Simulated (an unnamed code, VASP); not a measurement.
# Two plane-wave programs on In4P5

```
CELL_PARAMETERS angstrom
4.15650 0.00000 0.00000
0.00000 4.15650 0.00000
0.00000 0.00000 26.75636
ATOMIC_POSITIONS crystal
P 0.00000 0.50000 0.28031
P 0.50000 0.00000 0.39015
P 0.00000 0.50000 0.50000
P 0.50000 0.00000 0.60985
P 0.00000 0.50000 0.71969
In 0.50000 0.50000 0.33523
In 0.00000 0.00000 0.44508
In 0.50000 0.50000 0.55492
In 0.00000 0.00000 0.66477
```

Alike in both runs: task single point; functional PBEsol; k mesh 8 × 8 × 1; occupations gaussian, width 0.01 eV; no spin polarisation.

```csv
,VASP,unnamed code
version,VASP 6.6.1,unnamed code
potentials or method,"VASP PAW PBE potentials, release 64 (P, In_d)","scalar-relativistic, plane waves, PAW"
plane-wave cutoff (eV),520,420
valence electrons in the cell,77,77
```

|  | VASP | unnamed code | unnamed code less VASP |
| --- | --- | --- | --- |
| gap on the k mesh at the Fermi level (eV) | none | none | - |
| rms of the force components (eV/Å) | 0.120 | 0.118 | -0.0019 |

VASP's potentials were made for PBE, not for PBEsol. A gap of «none» marks a metal or a gap that the smearing closes.

How long it took:

|  | VASP | unnamed code |
| --- | --- | --- |
| wall time | not given | 42 s |
| run on | 1 core | 1 thread |
| processor | Intel Xeon 8259CL | Intel Xeon Platinum 8488C (Sapphire Rapids) |
| launch command | `mpirun -np 1 vasp_std > vasp.out` | `dft run input.yaml --threads 1 --pin off --max-ram 2560MiB --backend cpu --events-out ev --progress --plain --runs-dir out` |

Each time is that of a single run on a shared host, so it is rough. A time includes anything else that the run computed. The unnamed code was a development build.
